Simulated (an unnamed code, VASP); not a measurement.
## Two plane-wave programs on CsBr

File INCAR:

```
SYSTEM = CsBr
  ALGO = Normal
  EDIFF = 1E-6
  ENCUT = 500
  GGA = PE
  GGA_COMPAT = .FALSE.
  ISIF = 2
  ISMEAR = -4
  LASPH = .TRUE.
  LCHARG = .FALSE.
  LREAL = .FALSE.
  LWAVE = .FALSE.
  NBANDS = 15
  NELM = 120
  PREC = Accurate
  SIGMA = 0.1
```

Contents of KPOINTS:

```
k-points
0
G
  4 4 4
  0 0 0
```

The input POSCAR:

```
CsBr
1.0
    0.0000000000      3.6395080000      3.6395080000
    3.6395080000      0.0000000000      3.6395080000
    3.6395080000      3.6395080000      0.0000000000
Cs Br
1 1
Direct
    0.0000000000      0.0000000000      0.0000000000
    0.5000000000      0.5000000000      0.5000000000
```

Input for the unnamed code:

```yaml
crystal:
  lattice:
    - [0.0, 3.639508, 3.639508]
    - [3.639508, 0.0, 3.639508]
    - [3.639508, 3.639508, 0.0]
  atoms:
    - { symbol: Cs, position: [0.0, 0.0, 0.0] }
    - { symbol: Br, position: [0.5, 0.5, 0.5] }
  symmetry: { tolerance: 0.0003 }
kpoints:
  mp_grid: { grid: [4, 4, 4], shift: [0, 0, 0] }
magnetization:
  spin_polarized: false
scf:
  occupations: { method: tetrahedron_uncorrected }
hamiltonian:
  pseudopotentials: { kind: paw }
  xc: pbe
basis:
  ecutwfc: 420
output:
  forces: true
  stress: true
  eigenvalues: true
```

Alike in both runs: task single point; functional PBE; k mesh 4 × 4 × 4; no spin polarisation.

|  | VASP | unnamed code |
| --- | --- | --- |
| version | VASP 6.6.1 | unnamed code |
| potentials or method | VASP PAW PBE potentials, release 64 (Cs_sv, Br), cutoff 500 eV | PAW plane waves |
| occupations | tetrahedron | tetrahedron-uncorrected |
| valence electrons in the cell | 16 | 16 |

```csv
,VASP,unnamed code,unnamed code less VASP
gap on the k mesh at the Fermi level (eV),4.37,4.39,+0.011
pressure (GPa),0.6,0.5,-0.03
```

The unnamed code's warnings: band table not solved further.

Neither program's run includes spin-orbit coupling.
